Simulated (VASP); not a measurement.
Runs of VASP 6.6.1 on La. The structure is that of space group Im-3m (No. 229), or close to it. The cells are those of the table. The cell was generated, and may not be a known phase.

```csv
task,cell,k mesh,cutoff (eV),gap on the mesh (eV),pressure (GPa),relaxed volume (Å³/atom)
single point,"a = 6.807 Å, angles 109.5°, 3 atoms",4 × 4 × 4,520,none,-4.3,-
relaxation of cell and atoms,"relaxed from a = 5.385 Å, angles 109.5°, 3 atoms",10 × 10 × 10,600,none,0.0,(a)
relaxation of cell and atoms,"relaxed from a = 6.807 Å, angles 109.5°, 3 atoms",4 × 4 × 4,600,none,0.0,40.10
single point,"a = 5.385 Å, angles 109.5°, 3 atoms",4 × 4 × 4,520,none,0.0,-
single point,"a = 5.424 Å, angles 109.5°, 3 atoms",10 × 10 × 10,520,none,0.0,-
```

Alike in all rows: level PBE; potentials or basis VASP PAW PBE potentials, release 64 (La); no spin polarisation; smearing gaussian 0.1 eV.

Problem. Fill in the values left out.

Solution. (a) 40.95.

Caveats: spin-orbit coupling is left out, which moves the levels of the heavy elements; the cell stands under tension (at least some runs); the volume moved by over 15 % at a fixed basis, so the end points are rough (at least some runs).

A k mesh can miss the band edges, and the runs leave out spin-orbit coupling on La.

A gap of «none» marks levels without a gap at the run's occupations.

Wall-clock times with 3 atoms in the input: PBE single point (3 runs), 63 s to 6.1 min each; PBE cell relaxation (2 runs), 12 to 22 min each. They ran on one MPI rank of Intel Xeon 6975P-C (Granite Rapids). Launch command: `mpirun -np 1 vasp_std > vasp.out`. Each time covers all that its run computed. The hosts were shared with other jobs.
